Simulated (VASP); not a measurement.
SnHgSe4, 6 atoms in the cell. The typed cell holds 6 atoms: a = 5.887 Å, b = 5.828 Å, c = 7.006 Å, α = 67.43°, β = 67.36°, γ = 92.95°. 

```yaml
Program: VASP 6.6.1
Task: single point
Functional: PBE
Potentials_or_basis: VASP PAW PBE potentials, release 64 (Hg, Se, Sn_d)
Cutoff: 400 eV
k_mesh: 3 × 3 × 3
Occupations: gaussian, width 0.1 eV
Spin: no spin polarisation
Dipole_correction: no
Further_INCAR_settings: ALGO = Normal; EDIFF = 1e-06; NBANDS = 34
```

Potentials or basis: VASP PAW PBE potentials, release 64 (Hg, Se, Sn_d).

The run is started by

```bash
$ cat potpaw_PBE.64/Hg/POTCAR potpaw_PBE.64/Se/POTCAR potpaw_PBE.64/Sn_d/POTCAR > POTCAR
$ mpirun -np 1 vasp_std > vasp.out
```

Hardware: 1 thread of Intel Xeon 8481C, with other jobs on the host.

Task: Estimate the wall time of this run.

Result: Wall time 2.1 min on 1 thread of Intel Xeon 8481C, with other jobs on the host, peak memory 0.29 GiB. Counts: scf iterations 16, k points 14.
